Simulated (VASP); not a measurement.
# WBrCl3O (P1) in VASP: further runs, part 2 of 2

VASP 6.6.1.

## 3. Single point, PBE+D3(BJ) (atom 3 (Cl) moved +0.225 Å along Cartesian [1 1 0])

INCAR reads:

```
PREC     = Accurate       # precision mode
ENCUT    = 520            # plane-wave cutoff, eV
EDIFF    = 1E-6           # SCF threshold, eV
ISMEAR   = 0              # smearing method
SIGMA    = 0.05           # smearing width, eV
LREAL    = False          # projectors in reciprocal space
LASPH    = True           # aspherical terms in the spheres
NELM     = 60             # most SCF steps
ALGO     = Normal         # electronic algorithm
ISIF     = 2              # what is computed and relaxed
LWAVE    = False          # write WAVECAR
LCHARG   = False          # write CHGCAR
GGA      = PE             # functional
IVDW     = 12             # dispersion correction
NBANDS   = 33             # bands
```

KPOINTS reads:

```
Automatic mesh
0
Gamma
  8 6 6
```

POSCAR reads:

```
WBrCl3O
1.0
    3.9064323425     -0.0017316811      0.0126510597
    1.9403212445      6.0798969100     -0.1281911936
    1.9698079037     -0.0672932138      6.1910776846
W Br Cl O
1 1 3 1
Direct
    0.0111066903      0.9976512350      0.9961851633
    0.8022580666      0.2028165489      0.3424451193
    0.0385627342      0.3475490784      0.8185964351
    0.1502149169      0.6751962318      0.1756905741
    0.3409464342      0.8049463517      0.6714419844
    0.5623883636      0.9980218059      0.9961276775
```

Potentials or basis: VASP PAW PBE potentials, release 64 (W_sv, Br, Cl, O).

Run with:

```bash
> cat potpaw_PBE.64/W_sv/POTCAR potpaw_PBE.64/Br/POTCAR potpaw_PBE.64/Cl/POTCAR potpaw_PBE.64/O/POTCAR > POTCAR
> mpirun -np 1 vasp_std > vasp.out
```

OUTCAR:

```text
PREC = Accurate
   ENCUT = 520
   EDIFF = 1E-6
   ISMEAR = 0
   LREAL = False
   LASPH = True
   NELM = 60
   ISIF = 2
   GGA = PE
   IVDW = 12
 IVDW          = 12

 ion  position               nearest neighbor table
   1  0.011  0.998  0.996-   6 1.75   6 2.15   4 2.30   5 2.31   2 2.46   3 2.46
   2  0.802  0.203  0.342-   1 2.46
   3  0.039  0.348  0.819-   1 2.46
   4  0.150  0.675  0.176-   1 2.30
   5  0.341  0.805  0.671-   1 2.31
   6  0.562  0.998  0.996-   1 1.75   1 2.15

  LATTYP: Found a triclinic cell.
 ALAT       =     6.3832927201
 B/A-ratio  =     1.3364542055
 C/A-ratio  =     0.6119808981
 COS(alpha) =     0.0024175904
 COS(beta)  =     0.3034798301
 COS(gamma) =     0.6573802911

  Lattice vectors:

 A1 = (   1.9403212445,   6.0798969100,  -0.1281911936)
 A2 = (   0.0036968057,   6.0143353773,   6.0502354313)
 A3 = (   3.9064323425,  -0.0017316811,   0.0126510597)

Analysis of symmetry for initial positions (statically):
=====================================================================
 Subroutine PRICEL returns:
 Original cell was already a primitive cell.

 Routine SETGRP: Setting up the symmetry group for a
 triclinic supercell.

 Subroutine GETGRP returns: Found  1 space group operations
 (whereof  1 operations were pure point group operations)
 out of a pool of  2 trial point group operations.

The static configuration has the point symmetry C_1 .

Analysis of symmetry for dynamics (positions and initial velocities):
=====================================================================
 Subroutine PRICEL returns:
 Original cell was already a primitive cell.

 Routine SETGRP: Setting up the symmetry group for a
 triclinic supercell.

 Subroutine GETGRP returns: Found  1 space group operations
[... 128 lines left out ...]
   IALGO  =     38    algorithm
   IMIX   =      4    mixing-type and parameters
     AMIX     =   0.40;   BMIX     =  1.00
     AMIX_MAG =   1.60;   BMIX_MAG =  1.00
  volume/ion in A,a.u.               =      24.48       165.20
  Fermi-wavevector in a.u.,A,eV,Ry     =   1.127641  2.130932 17.300813  1.271574
  Thomas-Fermi vector in A             =   2.264328
   LORBIT       =      0    0 simple, 1 ext, 2 COOP (PROOUT), +10 PAW based schemes
   GGA     = PE    functional components
   LHFCALC =     F    Hartree Fock is set to
   AEXX    =    0.0000 exact exchange contribution
   IVDW    =    12    specifies the selected vdW correction
   LEPSILON=     F    determine dielectric tensor
   LRPA    =     F    only Hartree local field effects (RPA)
 non-spin polarized calculation
 Gauss-broadening in eV      SIGMA  =   0.05
  energy-cutoff  :      520.00
  volume of cell :      146.88
 maximum number of plane-waves:      3982
 NGX is ok and might be reduce to    30

 number of electron      47.9999996 magnetization

 Free energy of the ion-electron system (eV)
  ---------------------------------------------------
  ext. energy  EPLUGINS =         0.00000000
  ---------------------------------------------------
  free energy    TOTEN  =       -31.55504470 eV

  energy without entropy =      -31.55504470  energy(sigma->0) =      -31.55504470

 E-fermi :   0.8140     XC(G=0):  -8.6036

 val. band max:        0.4696463041   @ k =   0.2500   0.5000   0.1667
 cond. band min:       1.8830447921   @ k =   0.0000   0.0000   0.0000
 fundamental gap:      1.4133984880
 Fermi energy:         0.8140235418

 k-point     1 :       0.0000    0.0000    0.0000
  band No.  band energies     occupation
      1     -74.6313      2.00000
      2     -38.9715      2.00000
      3     -38.6850      2.00000
      4     -38.6760      2.00000
      5     -18.1652      2.00000
      6     -13.7787      2.00000
[... 853 lines left out ...]
     32      10.1011      0.00000
     33      10.3363      0.00000

 [... further k-points ...]

------------------------ aborting loop because EDIFF is reached ----------------------------------------

 Edisp (eV)   -1.28258

 E8    (eV) :    -0.5041

  FORCE on cell =-STRESS in cart. coord.  units (eV):
  Direction    XX          YY          ZZ          XY          YZ          ZX
  --------------------------------------------------------------------------------------
  -------------------------------------------------------------------------------------
  Total       0.30953    -3.64468    -1.28417    -0.77527     1.33148     0.43025
  in kB       3.37646   -39.75724   -14.00808    -8.45689    14.52414     4.69332
  external pressure =      -16.80 kB  Pullay stress =        0.00 kB

 VOLUME and BASIS-vectors are now :
 -----------------------------------------------------------------------------
  energy-cutoff  :      520.00
  volume of cell :      146.88
      direct lattice vectors                 reciprocal lattice vectors
     3.906432343 -0.001731681  0.012651060     0.256217978 -0.083506640 -0.082428239
     1.940321244  6.079896910 -0.128191194     0.000067197  0.164492275  0.001766550
     1.969807904 -0.067293214  6.191077685    -0.000522173  0.003576584  0.161727782

 POSITION                                       TOTAL-FORCE (eV/Angst)
 -----------------------------------------------------------------------------------
      3.94144      5.99856      6.03971         0.770717      0.698214     -0.293069
      4.20205      1.20867      2.10425        -0.026929     -0.004391     -0.101184
      2.43748      2.05791      5.02393        -0.501069     -1.431896      0.537736
      2.24298      4.09304      1.00306        -0.035342      0.278148     -0.110721
      4.21635      4.84822      4.05808        -0.018588      0.315420      0.093543
      6.09560      5.99986      6.04628        -0.188789      0.144505     -0.126305
 -----------------------------------------------------------------------------------
    total drift:                                0.000168     -0.000335      0.000823

  FREE ENERGIE OF THE ION-ELECTRON SYSTEM (eV)
  ---------------------------------------------------
  free  energy   TOTEN  =       -32.8376199095 eV

  energy  without entropy=      -32.8376199095  energy(sigma->0) =      -32.83761991
```

OSZICAR:

```text
N       E                     dE             d eps       ncg     rms          rms(c)
DAV:   1     0.404073782859E+03    0.40407E+03   -0.22521E+04 10136   0.134E+03
DAV:   2    -0.776639508135E+01   -0.41184E+03   -0.39404E+03 12331   0.327E+02
DAV:   3    -0.372843360864E+02   -0.29518E+02   -0.29243E+02 12182   0.903E+01
DAV:   4    -0.377565294215E+02   -0.47219E+00   -0.47172E+00 11923   0.131E+01
DAV:   5    -0.377657901124E+02   -0.92607E-02   -0.92584E-02 12262   0.190E+00    0.337E+01
DAV:   6    -0.324490818213E+02    0.53167E+01   -0.18883E+01 11173   0.327E+01    0.113E+01
DAV:   7    -0.318141148136E+02    0.63497E+00   -0.43861E+00 10314   0.159E+01    0.967E+00
DAV:   8    -0.315785910800E+02    0.23552E+00   -0.69463E-01 12023   0.700E+00    0.124E+00
DAV:   9    -0.315575412571E+02    0.21050E-01   -0.79503E-02 11427   0.215E+00    0.550E-01
DAV:  10    -0.315553124246E+02    0.22288E-02   -0.83566E-03 11853   0.646E-01    0.526E-01
DAV:  11    -0.315553827682E+02   -0.70344E-04   -0.20296E-03 12088   0.235E-01    0.384E-01
DAV:  12    -0.315550386784E+02    0.34409E-03   -0.11220E-03 11979   0.266E-01    0.455E-02
DAV:  13    -0.315550398888E+02   -0.12104E-05   -0.92527E-05 11716   0.680E-02    0.258E-02
DAV:  14    -0.315550433349E+02   -0.34461E-05   -0.19740E-05 12004   0.255E-02    0.128E-02
DAV:  15    -0.315550446995E+02   -0.13645E-05   -0.35771E-06 10659   0.133E-02    0.524E-03
DAV:  16    -0.315550447027E+02   -0.32414E-08   -0.65241E-07  8151   0.470E-03
   1 F= -.32837620E+02 E0= -.32837620E+02  d E =-.562694E-24
```

stdout:

```text
POSCAR found type information on POSCAR W BrClO
 POSCAR found :  4 types and       6 ions
 scaLAPACK will be used
 LDA part: xc-table for (Slater+PW92), standard interpolation
 POSCAR, INCAR and KPOINTS ok, starting setup
 FFT: planning ... GRIDC
 FFT: planning ... GRID_SOFT
 FFT: planning ... GRID
 WAVECAR not read
 entering main loop
```

Run time: 15 min. Hardware: 1 thread of AMD EPYC (Zen 3), shared host; peak memory 0.73 GiB.

Results:

* Free energy: -32.8376 eV
* Pressure: -1.7 GPa
* Largest force: 1.610 eV/Å
* Band gap on the k mesh: 1.41 eV (least direct gap 1.45 eV)
* Dispersion energy per atom: -0.214 eV

Forces on the atoms (eV/Å):
```
W    0.771  0.698 -0.293
Br  -0.027 -0.004 -0.101
Cl  -0.501 -1.432  0.538
Cl  -0.035  0.278 -0.111
Cl  -0.019  0.315  0.094
O   -0.189  0.145 -0.126
```

Caveat: the cell differs from its parent crystal (atom 3 (Cl) moved +0.225 Å along Cartesian [1 1 0]); spin-orbit coupling is left out, which moves the levels of the heavy elements; forces of over 1 eV/Å act on the atoms, so gaps and moduli don't describe the material at rest. A k mesh can miss the band edges.
